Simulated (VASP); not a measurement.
Write the native input for VASP 6.6.1 that does the following.

| Quantity | Value |
| --- | --- |
| Task | single point |
| Functional | PBE |
| Potentials or basis | VASP PAW PBE potentials, release 64 (Zr_sv, Br, Cl) |
| Cutoff | 520 eV |
| k mesh | 15 × 15 × 4 |
| Occupations | gaussian, width 0.1 eV |
| Spin | no spin polarisation |
| Dipole correction | no |
| k mesh for the DOS | 23 × 23 × 6 |
| Occupations for the DOS | tetrahedron |
| Further INCAR settings | ALGO = Normal; EDIFF = 1e-06; NBANDS = 24 |

ZrBr2Cl:

```xyz
4
Lattice="3.6276 0.0000 0.0000 -1.8138 3.1416 0.0000 0.0000 0.0000 12.5323" Properties=species:S:1:pos:R:3 pbc="T T T"
Zr    0.0000    0.0000    0.0000
Br    0.0000    0.0000   10.0713
Br    0.0000    0.0000    2.4610
Cl    0.0000    0.0000    6.2662
```

One way to write it, as run:

POSCAR

```
ZrBr2Cl
1.0
    3.6276177840      0.0000000000      0.0000000000
   -1.8138088920      3.1416091562      0.0000000000
    0.0000000000      0.0000000000     12.5323243365
Zr Br Cl
1 2 1
Direct
    0.0000000000      0.0000000000      0.0000000000
    0.0000000000      0.0000000000      0.8036292622
    0.0000000000      0.0000000000      0.1963707378
    0.0000000000      0.0000000000      0.5000000000
```

INCAR.step1

```
SYSTEM = ZrBr2Cl
ALGO = Normal ; EDIFF = 1E-6
ENCUT = 520 ; GGA = PE
ISIF = 2 ; ISMEAR = 0
LASPH = .TRUE. ; LCHARG = .TRUE.
LMAXMIX = 4 ; LREAL = .FALSE.
LWAVE = .FALSE. ; NBANDS = 24
NELM = 100 ; PREC = Accurate
SIGMA = 0.1
```

KPOINTS.step1

```
k-points
0
G
  15 15 4
  0 0 0
```

INCAR.step2

```
SYSTEM = ZrBr2Cl
ALGO = Normal ; EDIFF = 1E-6
ENCUT = 520 ; GGA = PE
ICHARG = 11 ; ISIF = 2
ISMEAR = -5 ; LASPH = .TRUE.
LCHARG = .FALSE. ; LMAXMIX = 4
LORBIT = 11 ; LREAL = .FALSE.
LWAVE = .FALSE. ; NBANDS = 24
NEDOS = 1001 ; NELM = 100
PREC = Accurate ; SIGMA = 0.1
```

KPOINTS.step2

```
k-points
0
G
  23 23 6
  0 0 0
```

Potentials or basis: VASP PAW PBE potentials, release 64 (Zr_sv, Br, Cl).

The run is started by

```bash
$ cat potpaw_PBE.64/Zr_sv/POTCAR potpaw_PBE.64/Br/POTCAR potpaw_PBE.64/Cl/POTCAR > POTCAR
$ cp INCAR.step1 INCAR
$ cp KPOINTS.step1 KPOINTS
$ mpirun -np 1 vasp_std > vasp.out
$ cp INCAR.step2 INCAR
$ cp KPOINTS.step2 KPOINTS
$ mpirun -np 1 vasp_std > vasp.out
```

It gave:

```yaml
Valence_electrons_inside_the_program's_atomic_spheres: Zr 9.66; Br 4.87; Cl 4.91
```

Caveat: an odd number of electrons without spin polarisation forces a metal; a magnetic or distorted state may lie lower.

It took 7.3 min on 1 thread of Intel(R) Xeon(R) 6975P-C (Granite Rapids), on a shared host, peak memory 0.81 GiB.
